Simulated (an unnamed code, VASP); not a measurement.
**One calculation of Hf2SnSe6, two programs**

Contents of INCAR:

```
SYSTEM = Hf2SnSe6
  PREC = Accurate
  ENCUT = 500
  EDIFF = 1E-6
  ISMEAR = 0
  SIGMA = 0.01
  LREAL = .FALSE.
  LASPH = .TRUE.
  NELM = 120
  ALGO = Normal
  ISIF = 2
  LWAVE = .FALSE.
  LCHARG = .FALSE.
  GGA = PE
  NBANDS = 45
  GGA_COMPAT = .FALSE.
```

The input KPOINTS:

```
regular mesh
0
G
  6 6 6
  0 0 0
```

The input POSCAR:

```
Hf2SnSe6
1.0
    6.6105194389      0.0000000000      0.0000000000
   -3.3052597195      5.7248777663      0.0000000000
    0.0000000000      0.0000000000      7.2051010000
Hf Sn Se
2 1 6
Direct
    0.6666666667      0.3333333333      0.0000000000
    0.3333333333      0.6666666667      0.0000000000
    0.0000000000      0.0000000000      0.0000000000
    0.6604310000      0.6604310000      0.2202460000
    0.3395690000      0.0000000000      0.2202460000
    0.0000000000      0.3395690000      0.2202460000
    0.0000000000      0.6604310000      0.7797540000
    0.6604310000      0.0000000000      0.7797540000
    0.3395690000      0.3395690000      0.7797540000
```

Input for the unnamed code:

```yaml
crystal:
  lattice:
    - [6.6105194389, 0.0, 0.0]
    - [-3.3052597195, 5.7248777663, 0.0]
    - [0.0, 0.0, 7.205101]
  atoms:
    - { symbol: Hf, position: [0.6666666667, 0.3333333333, 0.0] }
    - { symbol: Hf, position: [0.3333333333, 0.6666666667, 0.0] }
    - { symbol: Sn, position: [0.0, 0.0, 0.0] }
    - { symbol: Se, position: [0.660431, 0.660431, 0.220246] }
    - { symbol: Se, position: [0.339569, 0.0, 0.220246] }
    - { symbol: Se, position: [0.0, 0.339569, 0.220246] }
    - { symbol: Se, position: [0.0, 0.660431, 0.779754] }
    - { symbol: Se, position: [0.660431, 0.0, 0.779754] }
    - { symbol: Se, position: [0.339569, 0.339569, 0.779754] }
basis:
  ecutwfc: 420
kpoints:
  mp_grid: { grid: [6, 6, 6] }
  band_path: { path: [VBM, CBM], npoints: 2 }
hamiltonian:
  xc: pbe
scf:
  occupations: { method: gaussian, width: 0.01 }
output:
  forces: false
  stress: false
  eigenvalues: true
checkpoint:
  read: start.run
  write: ck
  compress: false
  write_wavefunctions: false
  write_every: 100000
```

Alike in both runs: task single point; functional PBE; k mesh 6 × 6 × 6; occupations gaussian, width 0.01 eV; no spin polarisation.

|  | VASP | unnamed code |
| --- | --- | --- |
| version | VASP 6.6.1 | unnamed code |
| potentials or method | VASP PAW PBE potentials, release 64 (Hf_pv, Sn_d, Se) | scalar-relativistic, plane waves, PAW |
| plane-wave cutoff (eV) | 500 | 420 |
| valence electrons in the cell | 70 | 162 |

```tsv
	VASP	unnamed code	unnamed code less VASP
gap on the k mesh at the Fermi level (eV)	0.15	0.15	-0.006
least direct gap on the mesh (eV)	0.52	0.52	-0.006
```

VASP's potentials hold 70 valence electrons a cell and the unnamed code's 162, so a difference there can come from the potentials and not from the codes.

Spin-orbit coupling is off throughout.

Run times:

- unnamed code: 67 s of wall time on 4 threads of an Arm Neoverse N1, started by `dft run input.yaml --threads 4 --pin off --max-ram 8192MiB --backend cpu --events-out ev --progress --plain --runs-dir out`.

Each time is that of a single run on a shared host, so it is rough. A time includes anything else that the run computed. The unnamed code was a development build.
